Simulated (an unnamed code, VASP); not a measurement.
# One calculation of ZnF2, two programs

```
Zn F
1.0
     4.64024    0.00000    0.00000
     0.00000    4.64024    0.00000
     0.00000    0.00000    3.08684
Zn F
2 4
Cartesian
  0.0000 0.0000 0.0000
  2.3201 2.3201 1.5434
  1.4020 1.4020 0.0000
  0.9181 3.7222 1.5434
  3.2382 3.2382 0.0000
  3.7222 0.9181 1.5434
```

Alike in both runs: functional r2SCAN; k mesh 6 × 6 × 10; occupations fermi-dirac, width 0.02 eV; no spin polarisation.

The unnamed code relaxed the structure, and its values are those at the end. VASP's run is a single point on that final structure, the one shown.

```csv
,VASP,unnamed code
version,VASP 6.6.1,unnamed code
potentials or method,"VASP PAW PBE potentials, release 64 (Zn, F)",PAW plane waves
plane-wave cutoff (eV),660,500
valence electrons in the cell,52,52
```

The unnamed code gave:

```
gap on the k mesh at the Fermi level (eV) : 4.32
pressure (GPa)                            : 5.4
rms of the force components (eV/Å)        : 0.000
```

Estimate VASP's values.

gap on the k mesh at the Fermi level (eV): 4.26; pressure (GPa): 5.8; rms of the force components (eV/Å): 0.004.

VASP's potentials were made for PBE, not for r2SCAN. The unnamed code's warnings: stress scf threshold loose.

Time and hardware:

- unnamed code: 11 s of wall time on 2 threads of an AMD EPYC 9R45 (Zen 5), started by `dft run input.yaml --threads 2 --pin off --max-ram 5632MiB --backend cpu --events-out ev --progress --plain --runs-dir out`.

Each time is that of a single run on a shared host, so it is rough. The unnamed code's time covers its whole relaxation, of 3 steps. The unnamed code was a development build.
